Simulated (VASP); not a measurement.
A run of VASP 6.6.1:

File INCAR:

```
SYSTEM = Zr3N2
ALGO = Fast
EDIFF = 1E-6
ENCUT = 520
GGA = PS
ISIF = 2
ISMEAR = 0
LASPH = .TRUE.
LCHARG = .FALSE.
LREAL = .FALSE.
LWAVE = .FALSE.
NBANDS = 57
NELM = 60
PREC = Accurate
SIGMA = 0.15
```

Contents of KPOINTS:

```
k-points
0
G
  12 12 12
  0 0 0
```

Contents of POSCAR:

```
Zr3N2
1.0
    2.7994692366      1.6162743173      5.4533543340
   -2.7994692366      1.6162743173      5.4533543340
    0.0000000000     -3.2325486347      5.4533543340
Zr N
6 4
Direct
    0.4249855957      0.0750144043      0.7500000000
    0.0750144043      0.7500000000      0.4249855957
    0.7500000000      0.4249855957      0.0750144043
    0.2500000000      0.5750144043      0.9249855957
    0.9249855957      0.2500000000      0.5750144043
    0.5750144043      0.9249855957      0.2500000000
    0.3386685654      0.3386685654      0.3386685654
    0.1613314346      0.1613314346      0.1613314346
    0.8386685654      0.8386685654      0.8386685654
    0.6613314346      0.6613314346      0.6613314346
```

Potentials or basis: VASP PAW PBE potentials, release 64 (Zr_sv, N).

The run is started by

```console
$ cat potpaw_PBE.64/Zr_sv/POTCAR potpaw_PBE.64/N/POTCAR > POTCAR
$ mpirun -np 1 vasp_std > vasp.out
```

Hardware: 1 thread of Oxide Virtual Turin-like Processor (shared host).

How long does it take, and how much memory?

Wall time 2.5 h on 1 thread of Oxide Virtual Turin-like Processor, on a shared host, peak memory 1.1 GiB. Counts: scf iterations 25, k points 189.
